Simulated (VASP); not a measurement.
# WS in VASP: relaxation of the atoms with PBE

Aim: the relaxation of the atoms of WS with PBE.

All numbers are computed with VASP 6.6.1; they aren't measurements. Logs are shortened: lines on timing, memory, paths and dates and some standing lists are left out, and cuts for length are marked.

### 1 The cell of the first run

The cell holds a slab with vacuum, 4 atoms: a = 3.189 Å, b = 3.189 Å, c = 31.951 Å, α = 90.00°, β = 90.00°, γ = 120.00°.

### 2 Relaxation of the atoms, PBE

The input, INCAR:

```
SYSTEM = WS
PREC = Accurate ; ENCUT = 520
EDIFF = 1E-7 ; ISMEAR = 0
SIGMA = 0.05 ; LREAL = .False.
LASPH = .True. ; NELM = 100
ALGO = Normal ; ISIF = 2
LWAVE = .False. ; LCHARG = .False.
LDIPOL = .True. ; IDIPOL = 3
DIPOL = 0.5 0.5 0.500 ; GGA = PE
IBRION = 2 ; NSW = 80
EDIFFG = -0.02
```

The input, KPOINTS:

```
Automatic mesh
0
Gamma
  9 9 1
  0 0 0
```

The input, POSCAR:

```
WS
1.0
    3.1885197112      0.0000000000      0.0000000000
   -1.5942598556      2.7613390704      0.0000000000
    0.0000000000      0.0000000000     31.9506691894
W S
2 2
Direct
    0.3333333333      0.6666666667      0.2347368675
    0.3333333333      0.6666666667      0.7652631325
    0.6666666667      0.3333333333      0.2839041026
    0.6666666667      0.3333333333      0.7160958974
```

Potentials or basis: VASP PAW PBE potentials, release 64 (W_sv, S).

The run is started by

```console
$ cat potpaw_PBE.64/W_sv/POTCAR potpaw_PBE.64/S/POTCAR > POTCAR
$ mpirun -np 1 vasp_std > vasp.out
```

OUTCAR:

```text
SYSTEM = WS
   PREC = Accurate
   ENCUT = 520
   EDIFF = 1E-7
   ISMEAR = 0
   LREAL = .False.
   LASPH = .True.
   NELM = 100
   ISIF = 2
   GGA = PE
   IBRION = 2
   NSW = 80
   EDIFFG = -0.02

 ion  position               nearest neighbor table
   1  0.333  0.667  0.235-   3 2.42   3 2.42   3 2.42
   2  0.333  0.667  0.765-   4 2.42   4 2.42   4 2.42
   3  0.667  0.333  0.284-   1 2.42   1 2.42   1 2.42
   4  0.667  0.333  0.716-   2 2.42   2 2.42   2 2.42

  LATTYP: Found a hexagonal cell.
 ALAT       =     3.1885197112
 C/A-ratio  =    10.0205336907

  Lattice vectors:

 A1 = (   3.1885197112,   0.0000000000,   0.0000000000)
 A2 = (  -1.5942598556,   2.7613390704,   0.0000000000)
 A3 = (   0.0000000000,   0.0000000000,  31.9506691894)

Analysis of symmetry for initial positions (statically):
=====================================================================
 Subroutine PRICEL returns:
 Original cell was already a primitive cell.

 Routine SETGRP: Setting up the symmetry group for a
 hexagonal supercell.

 Subroutine GETGRP returns: Found 12 space group operations
 (whereof 12 operations were pure point group operations)
 out of a pool of 24 trial point group operations.

The static configuration has the point symmetry D_3h.

Analysis of symmetry for dynamics (positions and initial velocities):
=====================================================================
 Subroutine PRICEL returns:
 Original cell was already a primitive cell.

 Routine SETGRP: Setting up the symmetry group for a
 hexagonal supercell.

 Subroutine GETGRP returns: Found 12 space group operations
 (whereof 12 operations were pure point group operations)
 out of a pool of 24 trial point group operations.

The dynamic configuration has the point symmetry D_3h.

 Subroutine INISYM returns: Found 12 space group operations
 (whereof 12 operations are pure point group operations),
 and found     1 'primitive' translations

----------------------------------------------------------------------------------------

                                     Primitive cell

  volume of cell :     281.3124

  direct lattice vectors                    reciprocal lattice vectors
     3.188519711  0.000000000  0.000000000     0.313625159  0.181071570  0.000000000
    -1.594259856  2.761339070  0.000000000     0.000000000  0.362143139  0.000000000
     0.000000000  0.000000000 31.950669189     0.000000000  0.000000000  0.031298249

  length of vectors
     3.188519711  3.188519711 31.950669189     0.362143139  0.362143139  0.031298249

  position of ions in fractional coordinates (direct lattice)
     0.333333333  0.666666667  0.234736867
     0.333333333  0.666666667  0.765263133
     0.666666667  0.333333333  0.283904103
     0.666666667  0.333333333  0.716095897

  ion indices of the primitive-cell ions
   primitive index   ion index
                 1           1
                 2           2
                 3           3
                 4           4

----------------------------------------------------------------------------------------

 KPOINTS: Automatic mesh

Automatic generation of k-mesh.
 Grid dimensions read from file:
 generate k-points for:    9    9    1

 Generating k-lattice:

  Cartesian coordinates                     Fractional coordinates (reciprocal lattice)
     0.034847240  0.020119063  0.000000000     0.111111111 -0.000000000  0.000000000
     0.000000000  0.040238127  0.000000000     0.000000000  0.111111111  0.000000000
     0.000000000  0.000000000  0.031298249     0.000000000  0.000000000  1.000000000

  Length of vectors
     0.040238127  0.040238127  0.031298249

  Shift w.r.t. Gamma in fractional coordinates (k-lattice)
     0.000000000  0.000000000  0.000000000

 Subroutine IBZKPT returns following result:
 ===========================================

 Found     12 irreducible k-points:

 Following reciprocal coordinates:
            Coordinates               Weight
  0.000000  0.000000  0.000000      1.000000
  0.111111 -0.000000  0.000000      6.000000
  0.222222 -0.000000  0.000000      6.000000
  0.333333 -0.000000  0.000000      6.000000
  0.444444 -0.000000  0.000000      6.000000
  0.111111  0.111111  0.000000      6.000000
  0.222222  0.111111  0.000000     12.000000
  0.333333  0.111111  0.000000     12.000000
  0.444444  0.111111  0.000000      6.000000
  0.222222  0.222222  0.000000      6.000000
  0.333333  0.222222  0.000000     12.000000
  0.333333  0.333333  0.000000      2.000000
   k-points           NKPTS =     12   k-points in BZ     NKDIM =     12   number of bands    NBANDS=     24
   number of dos      NEDOS =    301   number of ions     NIONS =      4
   total plane-waves  NPLWV = 138240
   dimension x,y,z NGX =    24 NGY =   24 NGZ =  240
   dimension x,y,z NGXF=    48 NGYF=   48 NGZF=  480
   ions per type =               2   2
   NGX,Y,Z   is equivalent  to a cutoff of  12.51, 12.51, 12.49 a.u.
   NGXF,Y,Z  is equivalent  to a cutoff of  25.03, 25.03, 24.98 a.u.
 SYSTEM =  WS
   PREC   = accura    normal or accurate (medium, high low for compatibility)
   ISTART =      0    job   : 0-new  1-cont  2-samecut
   ICHARG =      2    charge: 1-file 2-atom 10-const
   ISPIN  =      1    spin polarized calculation?
   LNONCOLLINEAR =      F non collinear calculations
   LSORBIT =      F    spin-orbit coupling
   LASPH  =      T    aspherical Exc in radial PAW
   ENCUT  =  520.0 eV  38.22 Ry    6.18 a.u.   5.93  5.93 59.41*2*pi/ulx,y,z
   NELM   =    100;   NELMIN=  2; NELMDL= -5     # of ELM steps
   EDIFF  = 0.1E-06   stopping-criterion for ELM
   LREAL  =      F    real-space projection
   EDIFFG = -.2E-01   stopping-criterion for IOM
   NSW    =     80    number of steps for IOM
   IBRION =      2    ionic relax: 0-MD 1-quasi-New 2-CG
   NFREE  =      1    steps in history (QN), initial steepest desc. (CG)
   ISIF   =      2    stress and relaxation
   ISYM   =      2    0-nonsym 1-usesym 2-fastsym
   POTIM  = 0.5000    time-step for ionic-motion
   TEBEG  =    0.0;   TEEND  =   0.0 temperature during run
   PSTRESS=    0.0 pullay stress
   NELECT =      40.0000    total number of electrons
   NUPDOWN=      -1.0000    fix difference up-down
   EMIN   =  10.00;   EMAX   =-10.00  energy-range for DOS
   EFERMI =   0.00;   METHOD = LEGACY
   ISMEAR =     0;   SIGMA  =   0.05  broadening in eV -4-tet -1-fermi 0-gaus
   EFERMI_NEDOS =   21; number of points for ismear=-14 and -15
   IALGO  =     38    algorithm
   IMIX   =      4    mixing-type and parameters
     AMIX     =   0.40;   BMIX     =  1.00
     AMIX_MAG =   1.60;   BMIX_MAG =  1.00
  volume/ion in A,a.u.               =      70.33       474.60
  Fermi-wavevector in a.u.,A,eV,Ry     =   0.854473  1.614721  9.933951  0.730125
  Thomas-Fermi vector in A             =   1.971075
   LORBIT       =      0    0 simple, 1 ext, 2 COOP (PROOUT), +10 PAW based schemes
   GGA     = PE    functional components
   LHFCALC =     F    Hartree Fock is set to
   AEXX    =    0.0000 exact exchange contribution
   IVDW    =     0    specifies the selected vdW correction
   LEPSILON=     F    determine dielectric tensor
   LRPA    =     F    only Hartree local field effects (RPA)
 conjugate gradient relaxation of ions
 non-spin polarized calculation
 Gauss-broadening in eV      SIGMA  =   0.05
  energy-cutoff  :      520.00
  volume of cell :      281.31
 maximum number of plane-waves:      7622
 NGX is ok and might be reduce to    24
   NGX = 11   NGY = 11   NGZ =119

--------------------------------------- Ionic step        1  -------------------------------------------

 number of electron      40.0000002 magnetization

 Free energy of the ion-electron system (eV)
  ---------------------------------------------------
  ext. energy  EPLUGINS =         0.00000000
  ---------------------------------------------------
  free energy    TOTEN  =       -32.09294274 eV

  energy without entropy =      -32.09294273  energy(sigma->0) =      -32.09294273

------------------------ aborting loop because EDIFF is reached ----------------------------------------

  FORCE on cell =-STRESS in cart. coord.  units (eV):
  Direction    XX          YY          ZZ          XY          YZ          ZX
  --------------------------------------------------------------------------------------
  -------------------------------------------------------------------------------------
  Total      -11.2964894    -11.2964894     -2.3184553     -0.0000000     -0.0000000     -0.0000000
  in kB      -64.3376624    -64.3376624    -13.2044559     -0.0000000     -0.0000000     -0.0000000
  external PRESSURE =     -47.2932602 kB  Pullay stress =       0.0000000 kB
[... 19 lines left out ...]
  FREE ENERGIE OF THE ION-ELECTRON SYSTEM (eV)
  ---------------------------------------------------
  free  energy   TOTEN  =       -32.0929427358 eV

  energy  without entropy=      -32.0929427334  energy(sigma->0) =      -32.09294273

 dipolmoment           0.000000      0.000000     -0.000000 electrons x Angstroem

--------------------------------------- Ionic step        2  -------------------------------------------

 number of electron      39.9999999 magnetization

------------------------ aborting loop because EDIFF is reached ----------------------------------------
[... 33 lines left out ...]
--------------------------------------- Ionic step        3  -------------------------------------------

 number of electron      39.9999999 magnetization

 dipolmoment           0.000000      0.000000      0.000000 electrons x Angstroem

 Free energy of the ion-electron system (eV)
  ---------------------------------------------------
  ext. energy  EPLUGINS =         0.00000000
  ---------------------------------------------------
  free energy    TOTEN  =       -32.12415542 eV

  energy without entropy =      -32.12415542  energy(sigma->0) =      -32.12415542

 E-fermi :  -1.7184     XC(G=0):  -3.9158

 val. band max:       -1.9231549549   @ k =   0.4444  -0.0000   0.0000
 cond. band min:      -1.5130721431   @ k =   0.1111   0.1111   0.0000
 fundamental gap:      0.4100828118
 Fermi energy:        -1.7183583971

 k-point     1 :       0.0000    0.0000    0.0000
  band No.  band energies     occupation
      1     -76.0262      2.00000
      2     -76.0262      2.00000
      3     -40.2768      2.00000
      4     -40.2768      2.00000
      5     -39.9996      2.00000
      6     -39.9996      2.00000
[... 313 lines left out ...]
     23       0.3313      0.00000
     24       0.3313      0.00000

------------------------ aborting loop because EDIFF is reached ----------------------------------------

 vacuum level on the upper side and lower side of the slab       (xc-potential included)        -0.190        -0.190

  FORCE on cell =-STRESS in cart. coord.  units (eV):
  Direction    XX          YY          ZZ          XY          YZ          ZX
  --------------------------------------------------------------------------------------
  -------------------------------------------------------------------------------------
  Total      -10.3785203    -10.3785203     -0.0350133      0.0000000      0.0000000      0.0000000
  in kB      -59.1094910    -59.1094910     -0.1994135      0.0000000      0.0000000      0.0000000
  external PRESSURE =     -39.4727985 kB  Pullay stress =       0.0000000 kB
[... 19 lines left out ...]
  FREE ENERGIE OF THE ION-ELECTRON SYSTEM (eV)
  ---------------------------------------------------
  free  energy   TOTEN  =       -32.1241554179 eV

  energy  without entropy=      -32.1241554175  energy(sigma->0) =      -32.12415542

 reached required accuracy - stopping structural energy minimisation

 vacuum level on the upper side and lower side of the slab         2.819         2.819
```

Run time: 2.6 min. Hardware: 1 thread of Intel Xeon Platinum 8488C (Sapphire Rapids), shared host; peak memory 0.42 GiB.

What came out:

| Property | Result |
| --- | --- |
| Free energy | -32.1242 eV |
| Energy gained by relaxing | 7.8 meV/atom |
| Ionic steps | 3 |
| Band gap on the k mesh | 0.41 eV (least direct gap 0.75 eV) |

Step by step:
```csv
step,energy change (eV),largest force (eV/Å),pressure (GPa)
1,0.0000,0.7259,-4.73
2,-0.0176,0.4965,-3.40
3,-0.0312,0.0011,-3.95
```

Final structure:
```
W S
1.0
     3.18852    0.00000    0.00000
    -1.59426    2.76134    0.00000
     0.00000    0.00000   31.95067
W S
2 2
Direct
  0.33333 0.66667 0.23540
  0.33333 0.66667 0.76460
  0.66667 0.33333 0.28324
  0.66667 0.33333 0.71676
```

Caveat: spin-orbit coupling is left out, which moves the levels of the heavy elements.
